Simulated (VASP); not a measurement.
Write the native input for VASP 6.6.1 that does the following.

```yaml
Task: single point
Functional: PBE
Potentials_or_basis: VASP PAW PBE potentials, release 64 (Zn, O, H)
Cutoff: 520 eV
k_mesh: 4 × 2 × 2
Occupations: fermi-dirac, width 0.1 eV
Spin: no spin polarisation
Dipole_correction: no
Further_INCAR_settings: ALGO = Normal; EDIFF = 1e-06; NBANDS = 46
```

The structure of Zn4HO4 (a cell with a defect) lies in POSCAR:

```
Zn4HO4
1.0
    3.2493080000      0.0000000000      0.0000000000
   -3.2493080000      5.6279660000      0.0000000000
    0.0000000000      0.0000000000      5.2057090000
Zn O H
4 4 1
Direct
    0.3333333926      0.3333333926      0.4999999040
    0.6666666074      0.1666666074      0.0000000000
    0.3333333926      0.8333333926      0.4999999040
    0.6666666074      0.6666666074      0.0000000000
    0.6666666074      0.1666666074      0.3790100445
    0.3333333926      0.3333333926      0.8790099485
    0.6666666074      0.6666666074      0.3790100445
    0.3333333926      0.8333333926      0.8790099485
   -0.0062933927     -0.0062933927      0.1026474972
```

One way to write it, as run:

INCAR

```
PREC = Accurate ; ENCUT = 520
EDIFF = 1E-6 ; ISMEAR = -1
SIGMA = 0.1 ; LREAL = False
LASPH = True ; NELM = 120
ALGO = Normal ; ISIF = 2
LWAVE = False ; LCHARG = True
GGA = PE ; LELF = True
LVHAR = True ; NBANDS = 46
GGA_COMPAT = False
```

KPOINTS

```
regular mesh
0
Gamma
  4 2 2
```

Potentials or basis: VASP PAW PBE potentials, release 64 (Zn, O, H).

Command:

```sh
$ cat potpaw_PBE.64/Zn/POTCAR potpaw_PBE.64/O/POTCAR potpaw_PBE.64/H/POTCAR > POTCAR
$ mpirun -np 1 vasp_std > vasp.out
```

It gave:

| Item | Value |
| --- | --- |
| Pressure | 9.7 GPa |
| Largest force | 0.997 eV/Å |
| Band gap on the k mesh | zero (an odd number of electrons rules out a gap without spin polarisation) |

Caveat: the k points lie up to 0.60 Å⁻¹ apart, too coarse for converged energies and pressures of a metal; an odd number of electrons without spin polarisation forces a metal; a magnetic or distorted state may lie lower.

Run time: 64 s on 1 thread of AMD EPYC (Zen 4), with other jobs on the host, peak memory 0.18 GiB.
